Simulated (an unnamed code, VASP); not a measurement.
**VSeS3: VASP beside the unnamed code**

```
V Se S
1.0
     4.50509    0.00000    0.00000
     0.00000    4.50509    0.00000
     0.00000    0.00000    4.50509
V Se S
1 1 3
Direct
  0.00000 0.00000 0.00000
  0.50000 0.50000 0.50000
  0.50000 0.00000 0.00000
  0.00000 0.50000 0.00000
  0.00000 0.00000 0.50000
```

Change from the starting cell: species swapped into the BaSnO3 type (Pm-3m, No. 221).

Alike in both runs: task relaxation of cell and atoms; functional PBE; k mesh 8 × 8 × 8; occupations gaussian, width 0.1 eV; no spin polarisation.

|  | VASP | unnamed code |
| --- | --- | --- |
| version | VASP 6.6.1 | unnamed code |
| potentials or method | VASP PAW PBE potentials, release 64 (V_sv, Se, S) | scalar-relativistic, plane waves, PAW |
| plane-wave cutoff (eV) | 500 | 420 |
| valence electrons in the cell | 37 | 47 |

The unnamed code gave:

- gap on the k mesh at the Fermi level, each at its own relaxed structure (eV): none
- relaxed volume (Å³/atom): 18.93
- relaxed length of the cell vector where the two differ most in proportion (Å): 4.557

Q: Which values does VASP return?

A: gap on the k mesh at the Fermi level, each at its own relaxed structure (eV): none; relaxed volume (Å³/atom): 18.92; relaxed length of the cell vector where the two differ most in proportion (Å): 4.557.

A gap of «none» marks a metal or a gap that the smearing closes. VASP's potentials hold 37 valence electrons a cell and the unnamed code's 47, so a difference there can come from the potentials and not from the codes.

Run times:

- unnamed code: 25 s of wall time on 1 thread of an Arm Neoverse V1, started by `dft run input.yaml --threads 1 --pin off --max-ram 2560MiB --backend cpu --events-out ev --progress --plain --runs-dir out`.

Each time is that of a single run on a host shared with other jobs, which can slow it. The unnamed code's time covers its whole relaxation, of 4 steps. The unnamed code was a development build.
